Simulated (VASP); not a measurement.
# Fe (P6_3/mmc) in VASP: further runs

Runs on Fe. Level: RPBE. Tasks: single point.

Everything below comes from runs of VASP 6.6.1. Logs are shortened: lines on timing, memory, paths and dates and some standing lists are left out, and cuts for length are marked.

## Step 1: The cell of the first run

It takes space group P6_3/mmc (No. 194, hexagonal). Conventional cell: a = 2.445 Å, b = 2.445 Å, c = 3.868 Å, α = 90.00°, β = 90.00°, γ = 120.00°. Within 3.2 Å of Fe (site symmetry -6m2) lie 12 Fe at 2.39 to 2.45 Å.

## Step 2: Single point, RPBE (volume scaled by 0.96)

Input file INCAR:

```
PREC = Accurate
ENCUT = 520
EDIFF = 1E-7
ISMEAR = -1
SIGMA = 0.1
LREAL = F
LASPH = T
NELM = 100
ALGO = Normal
ISIF = 2
LWAVE = F
LCHARG = F
GGA = RP
NBANDS = 15
```

Input file KPOINTS:

```
regular mesh
0
Gamma
  16 16 9
```

Input file POSCAR:

```
Fe
1.0
    2.4454007921      0.0000000000      0.0000000000
   -1.2227003961      2.1177792084      0.0000000000
    0.0000000000      0.0000000000      3.8675000751
Fe
2
Direct
    0.3333333333      0.6666666667      0.2500000000
    0.6666666667      0.3333333333      0.7500000000
```

Potentials or basis: VASP PAW PBE potentials, release 64 (Fe).

Run with:

```sh
$ cat potpaw_PBE.64/Fe/POTCAR > POTCAR
$ mpirun -np 1 vasp_std > vasp.out
```

OUTCAR:

```text
PREC = Accurate
   ENCUT = 520
   EDIFF = 1E-7
   ISMEAR = -1
   LREAL = F
   LASPH = T
   NELM = 100
   ISIF = 2
   GGA = RP

 ion  position               nearest neighbor table
   1  0.333  0.667  0.250-   2 2.39   2 2.39   2 2.39   2 2.39   2 2.39   2 2.39
   2  0.667  0.333  0.750-   1 2.39   1 2.39   1 2.39   1 2.39   1 2.39   1 2.39

  LATTYP: Found a hexagonal cell.
 ALAT       =     2.4454007921
 C/A-ratio  =     1.5815403706

  Lattice vectors:

 A1 = (   2.4454007921,   0.0000000000,   0.0000000000)
 A2 = (  -1.2227003961,   2.1177792084,   0.0000000000)
 A3 = (   0.0000000000,   0.0000000000,   3.8675000751)

Analysis of symmetry for initial positions (statically):
=====================================================================
 Subroutine PRICEL returns:
 Original cell was already a primitive cell.

 Routine SETGRP: Setting up the symmetry group for a
 hexagonal supercell.

 Subroutine GETGRP returns: Found 24 space group operations
 (whereof 12 operations were pure point group operations)
 out of a pool of 24 trial point group operations.

The static configuration has the point symmetry D_3d.
 The point group associated with its full space group is D_6h.

Analysis of symmetry for dynamics (positions and initial velocities):
=====================================================================
 Subroutine PRICEL returns:
 Original cell was already a primitive cell.

 Routine SETGRP: Setting up the symmetry group for a
 hexagonal supercell.

 Subroutine GETGRP returns: Found 24 space group operations
 (whereof 12 operations were pure point group operations)
 out of a pool of 24 trial point group operations.

The dynamic configuration has the point symmetry D_3d.
 The point group associated with its full space group is D_6h.

 Subroutine INISYM returns: Found 24 space group operations
 (whereof 12 operations are pure point group operations),
 and found     1 'primitive' translations

----------------------------------------------------------------------------------------

                                     Primitive cell

  volume of cell :      20.0291

  direct lattice vectors                    reciprocal lattice vectors
     2.445400792  0.000000000  0.000000000     0.408930922  0.236096378  0.000000000
    -1.222700396  2.117779208  0.000000000     0.000000000  0.472192756  0.000000000
     0.000000000  0.000000000  3.867500075     0.000000000  0.000000000  0.258564959

  length of vectors
     2.445400792  2.445400792  3.867500075     0.472192756  0.472192756  0.258564959

  position of ions in fractional coordinates (direct lattice)
[... 90 lines left out ...]
   NELECT =      16.0000    total number of electrons
   NUPDOWN=      -1.0000    fix difference up-down
   EMIN   =  10.00;   EMAX   =-10.00  energy-range for DOS
   EFERMI =   0.00;   METHOD = LEGACY
   ISMEAR =    -1;   SIGMA  =   0.10  broadening in eV -4-tet -1-fermi 0-gaus
   EFERMI_NEDOS =   21; number of points for ismear=-14 and -15
   IALGO  =     38    algorithm
   IMIX   =      4    mixing-type and parameters
     AMIX     =   0.40;   BMIX     =  1.00
     AMIX_MAG =   1.60;   BMIX_MAG =  1.00
  volume/ion in A,a.u.               =      10.01        67.58
  Fermi-wavevector in a.u.,A,eV,Ry     =   1.519012  2.870516 31.394039  2.307397
  Thomas-Fermi vector in A             =   2.628055
   LORBIT       =      0    0 simple, 1 ext, 2 COOP (PROOUT), +10 PAW based schemes
   GGA     = RP    functional components
   LHFCALC =     F    Hartree Fock is set to
   AEXX    =    0.0000 exact exchange contribution
   IVDW    =     0    specifies the selected vdW correction
   LEPSILON=     F    determine dielectric tensor
   LRPA    =     F    only Hartree local field effects (RPA)
 non-spin polarized calculation
  energy-cutoff  :      520.00
  volume of cell :       20.03
 maximum number of plane-waves:       555
   NGX =  9   NGY =  9   NGZ = 15

 number of electron      16.0000010 magnetization

 Free energy of the ion-electron system (eV)
  ---------------------------------------------------
  ext. energy  EPLUGINS =         0.00000000
  ---------------------------------------------------
  free energy    TOTEN  =       -15.18829524 eV

  energy without entropy =      -15.10531884  energy(sigma->0) =      -15.14680704

 E-fermi :   7.2207     XC(G=0): -13.8135

 val. band max:        7.2196845932   @ k =   0.3125   0.0000   0.0000
 cond. band min:       7.2342664525   @ k =   0.1250   0.0625   0.3333
 fundamental gap:      0.0145818594
 Fermi energy:         7.2207249246

 k-point     1 :       0.0000    0.0000    0.0000
  band No.  band energies     occupation
      1      -1.7883      2.00000
      2       2.1982      2.00000
      3       5.5379      2.00000
      4       5.5379      2.00000
      5       5.6677      2.00000
      6       6.0145      1.99999
      7       6.0145      1.99999
      8       6.3640      1.99962
      9       6.3640      1.99962
     10       7.7572      0.00932
     11       7.9505      0.00135
     12       7.9505      0.00135
     13      16.1818      0.00000
     14      29.2173      0.00000
[... 401 lines left out ...]
      2       3.3943      2.00000
      3       3.4925      2.00000
      4       3.9108      2.00000
      5       5.1061      2.00000
      6       5.8425      2.00000
      7       5.9126      2.00000
      8       7.1088      1.50761
      9       7.9091      0.00205
     10       8.1630      0.00016
     11       8.8719      0.00000
     12      16.5221      0.00000
     13      16.6376      0.00000
     14      18.5541      0.00000
     15      20.0442      0.00000

 [... further k-points ...]

------------------------ aborting loop because EDIFF is reached ----------------------------------------

  FORCE on cell =-STRESS in cart. coord.  units (eV):
  Direction    XX          YY          ZZ          XY          YZ          ZX
  --------------------------------------------------------------------------------------
  -------------------------------------------------------------------------------------
  Total        1.3977409      1.3977409      1.4326389     -0.0000000     -0.0000000      0.0000000
  in kB      111.8088517    111.8088517    114.6004313     -0.0000000     -0.0000000      0.0000000
  external PRESSURE =     112.7393782 kB  Pullay stress =       0.0000000 kB

 VOLUME and BASIS-vectors are now :
 -----------------------------------------------------------------------------
  energy-cutoff  :      520.00
  volume of cell :       20.03
      direct lattice vectors                 reciprocal lattice vectors
     2.445400792  0.000000000  0.000000000     0.408930922  0.236096378  0.000000000
    -1.222700396  2.117779208  0.000000000     0.000000000  0.472192756  0.000000000
     0.000000000  0.000000000  3.867500075     0.000000000  0.000000000  0.258564959

 POSITION                                       TOTAL-FORCE (eV/Angst)
 -----------------------------------------------------------------------------------
     -0.00000      1.41185      0.96688        -0.000000      0.000000      0.000000
      1.22270      0.70593      2.90063         0.000000      0.000000      0.000000
 -----------------------------------------------------------------------------------
    total drift:                               -0.000000     -0.000000     -0.000000

  FREE ENERGIE OF THE ION-ELECTRON SYSTEM (eV)
  ---------------------------------------------------
  free  energy   TOTEN  =       -15.1882952394 eV

  energy  without entropy=      -15.1053188396  energy(sigma->0) =      -15.14680704
```

stdout:

```text
POSCAR found type information on POSCAR Fe
 POSCAR found :  1 types and       2 ions
 scaLAPACK will be used
 -----------------------------------------------------------------------------
|                                                                             |
|                                                                             |
|     You enforced a specific xc type in the INCAR file but a different       |
|     I HOPE YOU KNOW WHAT YOU ARE DOING!                                     |
|                                                                             |
 -----------------------------------------------------------------------------

 LDA part: xc-table for (Slater+PW92), standard interpolation
 POSCAR, INCAR and KPOINTS ok, starting setup
 FFT: planning ... GRIDC
 FFT: planning ... GRID_SOFT
 FFT: planning ... GRID
 WAVECAR not read
 entering main loop
```

Run time: 27 s. Hardware: 1 thread of Intel Xeon Platinum 8488C (Sapphire Rapids), shared host; peak memory 0.15 GiB.

What came out:

- Free energy: -15.1883 eV
- Pressure: 11.3 GPa
- Band gap on the k mesh: zero (band 8 reaches 8.16 eV, above the bottom of band 9 at 6.24 eV)

Stress tensor (GPa, compression positive):
```
11.18  0.00  0.00
 0.00 11.18  0.00
 0.00  0.00 11.46
```

Levels at points of the mesh, in eV from the Fermi level:
```tsv
k point	band 5	band 6	band 7	band 8	band 9	band 10	band 11	band 12
(0.00, 0.00, 0.00)	-1.55	-1.21	-1.21	-0.86	-0.86	0.54	0.73	0.73
(0.50, 0.00, 0.00)	-1.99	-1.55	-1.08	0.84	1.07	1.10	2.74	4.94
```

Caveat: the cell differs from its parent crystal (volume scaled by 0.96); the PAW data sets were made with another functional, which shifts forces and pressure a little; the run has no spin polarisation. Spin polarisation is off, so any magnetic state and its effect on volume and gap are missing.

## Step 3: Single point, RPBE

This run uses another cell than the first one, of 10.43 Å³/atom, 1.042 times its volume.

Input file INCAR:

```
PREC = Accurate ; ENCUT = 520
EDIFF = 1E-6 ; ISMEAR = -1
SIGMA = 0.1 ; LREAL = F
LASPH = T ; NELM = 80
ALGO = Normal ; ISIF = 2
LWAVE = F ; LCHARG = T
GGA = RP ; LELF = T
LVHAR = T ; NBANDS = 15
```

Input file KPOINTS:

```
Automatic mesh
0
Gamma
  16 16 9
```

Input file POSCAR:

```
Fe
1.0
    2.4789035963      0.0000000000      0.0000000000
   -1.2394517982      2.1467934879      0.0000000000
    0.0000000000      0.0000000000      3.9204861124
Fe
2
Direct
    0.3333333333      0.6666666667      0.2500000000
    0.6666666667      0.3333333333      0.7500000000
```

Potentials or basis: VASP PAW PBE potentials, release 64 (Fe).

Run with:

```sh
$ cat potpaw_PBE.64/Fe/POTCAR > POTCAR
$ mpirun -np 1 vasp_std > vasp.out
```

It took 25 s on 1 thread of Intel Xeon Platinum 8488C (Sapphire Rapids), shared host; peak memory 0.15 GiB.

Results (log left out):

- Free energy: -15.2149 eV
- Pressure: -0.5 GPa
- Band gap on the k mesh: zero (band 8 reaches 7.64 eV, above the bottom of band 9 at 5.84 eV)

Stress tensor (GPa, compression positive):
```
-0.50  0.00  0.00
 0.00 -0.50  0.00
 0.00  0.00 -0.63
```

Levels at points of the mesh, in eV from the Fermi level:
| k point | band 6 | band 7 | band 8 | band 9 | band 10 | band 11 |
| --- | --- | --- | --- | --- | --- | --- |
| (0.00, 0.00, 0.00) | -1.13 | -1.13 | -0.81 | -0.81 | 0.52 | 0.69 |
| (0.50, 0.00, 0.00) | -1.47 | -1.02 | 0.79 | 1.01 | 1.04 | 2.60 |

Caveat: the PAW data sets were made with another functional, which shifts forces and pressure a little; the run has no spin polarisation. Spin polarisation is off, so any magnetic state and its effect on volume and gap are missing.

## Step 4: Single point, RPBE (volume scaled by 1.04)

Input file INCAR:

```
SYSTEM = Fe
PREC = Accurate
ENCUT = 520
EDIFF = 1E-6
ISMEAR = -1
SIGMA = 0.1
LREAL = .False.
LASPH = .True.
NELM = 80
ALGO = Normal
ISIF = 2
LWAVE = .False.
LCHARG = .True.
GGA = RP
LELF = .True.
LVHAR = .True.
NBANDS = 15
```

Input file KPOINTS:

```
Automatic mesh
0
Gamma
  16 16 9
  0 0 0
```

Input file POSCAR:

```
Fe
1.0
    2.5115244898      0.0000000000      0.0000000000
   -1.2557622449      2.1750440103      0.0000000000
    0.0000000000      0.0000000000      3.9720773724
Fe
2
Direct
    0.3333333333      0.6666666667      0.2500000000
    0.6666666667      0.3333333333      0.7500000000
```

Run with:

```sh
$ cat potpaw_PBE.64/Fe/POTCAR > POTCAR
$ mpirun -np 1 vasp_std > vasp.out
```

It took 28 s on 1 thread of Intel Xeon Platinum 8488C (Sapphire Rapids), shared host; peak memory 0.16 GiB.

The run converged. Its results:

```yaml
Free_energy: -15.1865 eV
Pressure: -10.0 GPa
Band_gap_on_the_k_mesh: zero (band 8 reaches 7.17 eV, above the bottom of band 9 at 5.47 eV)
```

Stress tensor (GPa, compression positive):
```
 -9.81   0.00   0.00
  0.00  -9.81   0.00
  0.00   0.00 -10.28
```

Levels at points of the mesh, in eV from the Fermi level:
| k point | band 5 | band 6 | band 7 | band 8 | band 9 | band 10 | band 11 | band 12 |
| --- | --- | --- | --- | --- | --- | --- | --- | --- |
| (0.00, 0.00, 0.00) | -1.38 | -1.07 | -1.07 | -0.76 | -0.76 | 0.52 | 0.65 | 0.65 |
| (0.50, 0.00, 0.00) | -1.77 | -1.39 | -0.97 | 0.74 | 0.95 | 0.98 | 2.48 | 4.49 |

Caveat: the cell differs from its parent crystal (volume scaled by 1.04); the PAW data sets were made with another functional, which shifts forces and pressure a little; the run has no spin polarisation. Spin polarisation is off, so any magnetic state and its effect on volume and gap are missing.

## Step 5: Single point, RPBE (volume scaled by 1.08)

Input file INCAR:

```
SYSTEM = Fe
  PREC = Accurate
  ENCUT = 520
  EDIFF = 1E-7
  ISMEAR = -1
  SIGMA = 0.1
  LREAL = .FALSE.
  LASPH = .TRUE.
  NELM = 60
  ALGO = Normal
  ISIF = 2
  LWAVE = .FALSE.
  LCHARG = .TRUE.
  GGA = RP
  LELF = .TRUE.
  LVHAR = .TRUE.
  NBANDS = 15
```

Input file KPOINTS:

```
Automatic mesh
0
G
  16 16 9
  0 0 0
```

Input file POSCAR:

```
Fe
1.0
    2.5433193143      0.0000000000      0.0000000000
   -1.2716596572      2.2025791361      0.0000000000
    0.0000000000      0.0000000000      4.0223621709
Fe
2
Direct
    0.3333333333      0.6666666667      0.2500000000
    0.6666666667      0.3333333333      0.7500000000
```

Run with:

```sh
$ cat potpaw_PBE.64/Fe/POTCAR > POTCAR
$ mpirun -np 1 vasp_std > vasp.out
```

Wall time 30 s (1 thread of Intel Xeon Platinum 8488C (Sapphire Rapids), shared host); peak memory 0.16 GiB.

It converged, with:

* Free energy: -15.1143 eV
* Pressure: -17.4 GPa
* Band gap on the k mesh: zero (band 8 reaches 6.73 eV, above the bottom of band 9 at 5.12 eV)

Stress tensor (GPa, compression positive):
```
-17.20   0.00   0.00
  0.00 -17.20   0.00
  0.00   0.00 -17.95
```

Levels at points of the mesh, in eV from the Fermi level:
```csv
k point,band 5,band 6,band 7,band 8,band 9,band 10,band 11,band 12
"(0.00, 0.00, 0.00)",-1.30,-1.01,-1.01,-0.72,-0.72,0.52,0.62,0.62
"(0.50, 0.00, 0.00)",-1.67,-1.32,-0.92,0.70,0.90,0.92,2.37,4.29
```

Caveat: the cell differs from its parent crystal (volume scaled by 1.08); the PAW data sets were made with another functional, which shifts forces and pressure a little; the run has no spin polarisation. Spin polarisation is off, so any magnetic state and its effect on volume and gap are missing.

## Step 6: Single point, RPBE (volume scaled by 1.12)

Input file INCAR:

```
PREC = Accurate ; ENCUT = 520
EDIFF = 1E-6 ; ISMEAR = -1
SIGMA = 0.1 ; LREAL = F
LASPH = T ; NELM = 80
ALGO = Normal ; ISIF = 2
LWAVE = F ; LCHARG = F
GGA = RP ; NBANDS = 15
```

Input file KPOINTS:

```
regular mesh
0
Gamma
  16 16 9
```

Input file POSCAR:

```
Fe
1.0
    2.5743384606      0.0000000000      0.0000000000
   -1.2871692303      2.2294425048      0.0000000000
    0.0000000000      0.0000000000      4.0714202030
Fe
2
Direct
    0.3333333333      0.6666666667      0.2500000000
    0.6666666667      0.3333333333      0.7500000000
```

Potentials or basis: VASP PAW PBE potentials, release 64 (Fe).

Run with:

```sh
$ cat potpaw_PBE.64/Fe/POTCAR > POTCAR
$ mpirun -np 1 vasp_std > vasp.out
```

Wall time 26 s (1 thread of Intel Xeon Platinum 8488C (Sapphire Rapids), shared host); peak memory 0.16 GiB.

It converged, with:

```yaml
Free_energy: -15.0074 eV
Pressure: -23.4 GPa
Band_gap_on_the_k_mesh: zero (band 8 reaches 6.32 eV, above the bottom of band 9 at 4.80 eV)
```

Stress tensor (GPa, compression positive):
```
-23.03   0.00   0.00
  0.00 -23.03   0.00
  0.00   0.00 -24.00
```

Levels at points of the mesh, in eV from the Fermi level:
| k point | band 4 | band 5 | band 6 | band 7 | band 8 | band 9 | band 10 | band 11 | band 12 | band 13 |
| --- | --- | --- | --- | --- | --- | --- | --- | --- | --- | --- |
| (0.00, 0.00, 0.00) | -1.33 | -1.23 | -0.96 | -0.96 | -0.68 | -0.68 | 0.52 | 0.58 | 0.58 | 7.50 |
| (0.50, 0.00, 0.00) | -1.76 | -1.58 | -1.25 | -0.87 | 0.66 | 0.85 | 0.87 | 2.27 | 4.11 | 10.09 |

Caveat: the cell differs from its parent crystal (volume scaled by 1.12); the PAW data sets were made with another functional, which shifts forces and pressure a little; the run has no spin polarisation. Spin polarisation is off, so any magnetic state and its effect on volume and gap are missing.

## Step 7: The runs side by side

```tsv
cell	gap on the mesh (eV)	pressure (GPa)
a = 2.445, b = 2.445, c = 3.868 Å, angles 90.0, 90.0, 120.0°, 2 atoms	none	11.3
a = 2.479, b = 2.479, c = 3.920 Å, angles 90.0, 90.0, 120.0°, 2 atoms	none	-0.5
a = 2.512, b = 2.512, c = 3.972 Å, angles 90.0, 90.0, 120.0°, 2 atoms	none	-10.0
a = 2.543, b = 2.543, c = 4.022 Å, angles 90.0, 90.0, 120.0°, 2 atoms	none	-17.4
a = 2.574, b = 2.574, c = 4.071 Å, angles 90.0, 90.0, 120.0°, 2 atoms	none	-23.4
```

Alike in all rows: task single point; level RPBE; potentials or basis VASP PAW PBE potentials, release 64 (Fe); no spin polarisation; k mesh 16 × 16 × 9; cutoff (eV) 520; smearing fermi-dirac 0.1 eV.

Caveats: the PAW data sets were made with another functional, which shifts forces and pressure a little; the run has no spin polarisation.

Total energies depend on the potentials used, so only differences within one code and one set of settings carry meaning.
